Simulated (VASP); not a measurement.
# Cs2Rb (P-3m1) in VASP: single point with PBE

Aim: the single point of Cs2Rb with PBE.

All numbers are computed with VASP 6.6.1; they aren't measurements. Logs are shortened: lines on timing, memory, paths and dates and some standing lists are left out, and cuts for length are marked.

### 1 The cell of the first run

The structure is trigonal, space group P-3m1 (No. 164). Conventional cell: a = 5.441 Å, b = 5.441 Å, c = 26.451 Å, α = 90.00°, β = 90.00°, γ = 120.00°.

### 2 Single point, PBE (113.01 Å³/atom)

INCAR reads:

```
PREC = Accurate
ENCUT = 520
EDIFF = 1E-6
ISMEAR = 0
SIGMA = 0.1
LREAL = F
LASPH = T
NELM = 60
ALGO = Fast
ISIF = 2
LWAVE = F
LCHARG = T
GGA = PE
LELF = T
LVHAR = T
NBANDS = 36
```

KPOINTS reads:

```
regular mesh
0
Gamma
  12 12 2
```

POSCAR reads:

```
Cs2Rb
1.0
    5.4405059681      0.0000000000      0.0000000000
   -2.7202529840      4.7116163779      0.0000000000
    0.0000000000      0.0000000000     26.4510696053
Cs Rb
4 2
Direct
    0.3333333333      0.6666666667      0.7391760000
    0.3333333333      0.6666666667      0.0868770000
    0.6666666667      0.3333333333      0.9131230000
    0.6666666667      0.3333333333      0.2608240000
    0.3333333333      0.6666666667      0.4239880000
    0.6666666667      0.3333333333      0.5760120000
```

Potentials or basis: VASP PAW PBE potentials, release 64 (Cs_sv, Rb_sv).

On the command line:

```sh
$ cat potpaw_PBE.64/Cs_sv/POTCAR potpaw_PBE.64/Rb_sv/POTCAR > POTCAR
$ mpirun -np 1 vasp_std > vasp.out
```

OUTCAR:

```text
PREC = Accurate
   ENCUT = 520
   EDIFF = 1E-6
   ISMEAR = 0
   LREAL = F
   LASPH = T
   NELM = 60
   ISIF = 2
   GGA = PE

 ion  position               nearest neighbor table
   1  0.333  0.667  0.739-
   2  0.333  0.667  0.087-
   3  0.667  0.333  0.913-
   4  0.667  0.333  0.261-
   5  0.333  0.667  0.424-   6 5.10   6 5.10   6 5.10
   6  0.667  0.333  0.576-   5 5.10   5 5.10   5 5.10

  LATTYP: Found a hexagonal cell.
 ALAT       =     5.4405059681
 C/A-ratio  =     4.8618767740

  Lattice vectors:

 A1 = (   5.4405059681,   0.0000000000,   0.0000000000)
 A2 = (  -2.7202529840,   4.7116163779,   0.0000000000)
 A3 = (   0.0000000000,   0.0000000000,  26.4510696053)

Analysis of symmetry for initial positions (statically):
=====================================================================
 Subroutine PRICEL returns:
 Original cell was already a primitive cell.

 Routine SETGRP: Setting up the symmetry group for a
 hexagonal supercell.

 Subroutine GETGRP returns: Found 12 space group operations
 (whereof 12 operations were pure point group operations)
 out of a pool of 24 trial point group operations.

The static configuration has the point symmetry D_3d.

Analysis of symmetry for dynamics (positions and initial velocities):
=====================================================================
 Subroutine PRICEL returns:
 Original cell was already a primitive cell.

 Routine SETGRP: Setting up the symmetry group for a
 hexagonal supercell.

 Subroutine GETGRP returns: Found 12 space group operations
 (whereof 12 operations were pure point group operations)
 out of a pool of 24 trial point group operations.

The dynamic configuration has the point symmetry D_3d.

 Subroutine INISYM returns: Found 12 space group operations
 (whereof 12 operations are pure point group operations),
 and found     1 'primitive' translations

----------------------------------------------------------------------------------------

                                     Primitive cell

  volume of cell :     678.0355

  direct lattice vectors                    reciprocal lattice vectors
     5.440505968  0.000000000  0.000000000     0.183806434  0.106120694  0.000000000
    -2.720252984  4.711616378  0.000000000     0.000000000  0.212241388  0.000000000
     0.000000000  0.000000000 26.451069605     0.000000000  0.000000000  0.037805655

  length of vectors
     5.440505968  5.440505968 26.451069605     0.212241388  0.212241388  0.037805655

  position of ions in fractional coordinates (direct lattice)
     0.333333333  0.666666667  0.739176000
     0.333333333  0.666666667  0.086877000
     0.666666667  0.333333333  0.913123000
     0.666666667  0.333333333  0.260824000
     0.333333333  0.666666667  0.423988000
     0.666666667  0.333333333  0.576012000

  ion indices of the primitive-cell ions
   primitive index   ion index
                 1           1
                 2           2
                 3           3
                 4           4
                 5           5
                 6           6

----------------------------------------------------------------------------------------

 KPOINTS: regular mesh

Automatic generation of k-mesh.
 Grid dimensions read from file:
 generate k-points for:   12   12    2

 Generating k-lattice:

  Cartesian coordinates                     Fractional coordinates (reciprocal lattice)
     0.015317203  0.008843391  0.000000000     0.083333333  0.000000000  0.000000000
     0.000000000  0.017686782  0.000000000     0.000000000  0.083333333  0.000000000
     0.000000000  0.000000000  0.018902827     0.000000000  0.000000000  0.500000000

  Length of vectors
     0.017686782  0.017686782  0.018902827

  Shift w.r.t. Gamma in fractional coordinates (k-lattice)
     0.000000000  0.000000000  0.000000000

 Subroutine IBZKPT returns following result:
 ===========================================

 Found     38 irreducible k-points:

 Following reciprocal coordinates:
            Coordinates               Weight
  0.000000  0.000000  0.000000      1.000000
  0.083333  0.000000  0.000000      6.000000
  0.166667  0.000000  0.000000      6.000000
  0.250000 -0.000000  0.000000      6.000000
  0.333333 -0.000000  0.000000      6.000000
  0.416667  0.000000  0.000000      6.000000
[... 16 lines left out ...]
  0.250000 -0.000000  0.500000      6.000000
  0.333333 -0.000000  0.500000      6.000000
 [... further k-points ...]
   k-points           NKPTS =     38   k-points in BZ     NKDIM =     38   number of bands    NBANDS=     36
   number of dos      NEDOS =    301   number of ions     NIONS =      6
   total plane-waves  NPLWV = 320000
   dimension x,y,z NGX =    40 NGY =   40 NGZ =  200
   dimension x,y,z NGXF=    80 NGYF=   80 NGZF=  400
   ions per type =               4   2
   NGX,Y,Z   is equivalent  to a cutoff of  12.22, 12.22, 12.57 a.u.
   NGXF,Y,Z  is equivalent  to a cutoff of  24.45, 24.45, 25.14 a.u.
 SYSTEM =  unknown system
   PREC   = accura    normal or accurate (medium, high low for compatibility)
   ISTART =      0    job   : 0-new  1-cont  2-samecut
   ICHARG =      2    charge: 1-file 2-atom 10-const
   ISPIN  =      1    spin polarized calculation?
   LNONCOLLINEAR =      F non collinear calculations
   LSORBIT =      F    spin-orbit coupling
   LASPH  =      T    aspherical Exc in radial PAW
   ENCUT  =  520.0 eV  38.22 Ry    6.18 a.u.  10.12 10.12 49.18*2*pi/ulx,y,z
   NELM   =     60;   NELMIN=  2; NELMDL= -5     # of ELM steps
   EDIFF  = 0.1E-05   stopping-criterion for ELM
   LREAL  =      F    real-space projection
   EDIFFG = 0.1E-04   stopping-criterion for IOM
   NSW    =      0    number of steps for IOM
   IBRION =     -1    ionic relax: 0-MD 1-quasi-New 2-CG
   NFREE  =      0    steps in history (QN), initial steepest desc. (CG)
   ISIF   =      2    stress and relaxation
   ISYM   =      2    0-nonsym 1-usesym 2-fastsym
   POTIM  = 0.5000    time-step for ionic-motion
   TEBEG  =    0.0;   TEEND  =   0.0 temperature during run
   PSTRESS=    0.0 pullay stress
   NELECT =      54.0000    total number of electrons
   NUPDOWN=      -1.0000    fix difference up-down
   EMIN   =  10.00;   EMAX   =-10.00  energy-range for DOS
   EFERMI =   0.00;   METHOD = LEGACY
   ISMEAR =     0;   SIGMA  =   0.10  broadening in eV -4-tet -1-fermi 0-gaus
   EFERMI_NEDOS =   21; number of points for ismear=-14 and -15
   IALGO  =     68    algorithm
   IMIX   =      4    mixing-type and parameters
     AMIX     =   0.40;   BMIX     =  1.00
     AMIX_MAG =   1.60;   BMIX_MAG =  1.00
  volume/ion in A,a.u.               =     113.01       762.60
  Fermi-wavevector in a.u.,A,eV,Ry     =   0.704350  1.331029  6.749974  0.496109
  Thomas-Fermi vector in A             =   1.789568
   LORBIT       =      0    0 simple, 1 ext, 2 COOP (PROOUT), +10 PAW based schemes
   GGA     = PE    functional components
   LHFCALC =     F    Hartree Fock is set to
   AEXX    =    0.0000 exact exchange contribution
   IVDW    =     0    specifies the selected vdW correction
   LEPSILON=     F    determine dielectric tensor
   LRPA    =     F    only Hartree local field effects (RPA)
 non-spin polarized calculation
 RMM-DIIS sequential band-by-band and
 Gauss-broadening in eV      SIGMA  =   0.10
  energy-cutoff  :      520.00
  volume of cell :      678.04
 maximum number of plane-waves:     18312
   NGX = 21   NGY = 21   NGZ = 99

 number of electron      54.0000003 magnetization

 Free energy of the ion-electron system (eV)
  ---------------------------------------------------
  ext. energy  EPLUGINS =         0.00000000
  ---------------------------------------------------
  free energy    TOTEN  =        -5.26247303 eV

  energy without entropy =       -5.22704036  energy(sigma->0) =       -5.24475669

 E-fermi :   0.1920     XC(G=0):  -5.2909

 val. band max:        0.1893118081   @ k =   0.5000  -0.0000   0.5000
 cond. band min:       0.1982390603   @ k =   0.2500   0.2500   0.0000
 fundamental gap:      0.0089272522
 Fermi energy:         0.1919769092

 k-point     1 :       0.0000    0.0000    0.0000
  band No.  band energies     occupation
      1     -28.7757      2.00000
      2     -28.7741      2.00000
      3     -23.6721      2.00000
      4     -23.6720      2.00000
      5     -23.6683      2.00000
      6     -23.6661      2.00000
[... 28 lines left out ...]
     35       2.4363      0.00000
     36       2.6109      0.00000

 k-point     2 :       0.0833    0.0000    0.0000
  band No.  band energies     occupation
      1     -28.7756      2.00000
      2     -28.7740      2.00000
      3     -23.6718      2.00000
      4     -23.6717      2.00000
      5     -23.6680      2.00000
      6     -23.6659      2.00000
[... 28 lines left out ...]
     35       2.4353      0.00000
     36       2.4903      0.00000

 k-point     3 :       0.1667    0.0000    0.0000
  band No.  band energies     occupation
      1     -28.7754      2.00000
      2     -28.7740      2.00000
      3     -23.6710      2.00000
      4     -23.6709      2.00000
      5     -23.6672      2.00000
      6     -23.6653      2.00000
[... 28 lines left out ...]
     35       2.1526      0.00000
     36       2.3045      0.00000
[... 742 lines left out ...]
 k-point    23 :       0.2500   -0.0000    0.5000
  band No.  band energies     occupation
      1     -28.7751      2.00000
      2     -28.7739      2.00000
      3     -23.6698      2.00000
      4     -23.6698      2.00000
      5     -23.6660      2.00000
      6     -23.6644      2.00000
[... 28 lines left out ...]
     35       1.8420      0.00000
     36       1.9315      0.00000

 k-point    24 :       0.3333   -0.0000    0.5000
  band No.  band energies     occupation
      1     -28.7747      2.00000
      2     -28.7738      2.00000
      3     -23.6687      2.00000
      4     -23.6687      2.00000
      5     -23.6649      2.00000
      6     -23.6636      2.00000
[... 28 lines left out ...]
     35       1.5687      0.00000
     36       1.6737      0.00000

 [... further k-points ...]

------------------------ aborting loop because EDIFF is reached ----------------------------------------

  FORCE on cell =-STRESS in cart. coord.  units (eV):
  Direction    XX          YY          ZZ          XY          YZ          ZX
  --------------------------------------------------------------------------------------
  -------------------------------------------------------------------------------------
  Total       -0.3424825     -0.3424825     -0.4101009     -0.0000000     -0.0000000      0.0000000
  in kB       -0.8092758     -0.8092758     -0.9690560     -0.0000000     -0.0000000      0.0000000
  external PRESSURE =      -0.8625359 kB  Pullay stress =       0.0000000 kB

 VOLUME and BASIS-vectors are now :
 -----------------------------------------------------------------------------
  energy-cutoff  :      520.00
  volume of cell :      678.04
      direct lattice vectors                 reciprocal lattice vectors
     5.440505968  0.000000000  0.000000000     0.183806434  0.106120694  0.000000000
    -2.720252984  4.711616378  0.000000000     0.000000000  0.212241388  0.000000000
     0.000000000  0.000000000 26.451069605     0.000000000  0.000000000  0.037805655

 POSITION                                       TOTAL-FORCE (eV/Angst)
 -----------------------------------------------------------------------------------
     -0.00000      3.14108     19.55200        -0.000000      0.000000     -0.003574
     -0.00000      3.14108      2.29799        -0.000000      0.000000      0.000107
      2.72025      1.57054     24.15308         0.000000      0.000000     -0.000107
      2.72025      1.57054      6.89907         0.000000     -0.000000      0.003574
     -0.00000      3.14108     11.21494        -0.000000      0.000000      0.002935
      2.72025      1.57054     15.23613         0.000000     -0.000000     -0.002935
 -----------------------------------------------------------------------------------
    total drift:                                0.000000     -0.000000      0.000000

  FREE ENERGIE OF THE ION-ELECTRON SYSTEM (eV)
  ---------------------------------------------------
  free  energy   TOTEN  =        -5.2624730286 eV

  energy  without entropy=       -5.2270403555  energy(sigma->0) =       -5.24475669
```

Run time: 47 min. Hardware: 1 thread of Intel Xeon 8259CL, shared host; peak memory 1.1 GiB.

Results:

- Free energy: -5.2625 eV
- Pressure: -0.1 GPa
- Largest force: 0.004 eV/Å
- Band gap on the k mesh: zero (bands 27 and 28 overlap by 1.77 eV)

Forces in eV/Å, atoms in the order of the input:
```
Cs   0.000  0.000 -0.004
Cs   0.000  0.000  0.000
Cs   0.000  0.000  0.000
Cs   0.000  0.000  0.004
Rb   0.000  0.000  0.003
Rb   0.000  0.000 -0.003
```

Caveat: spin-orbit coupling is left out, which moves the levels of the heavy elements.
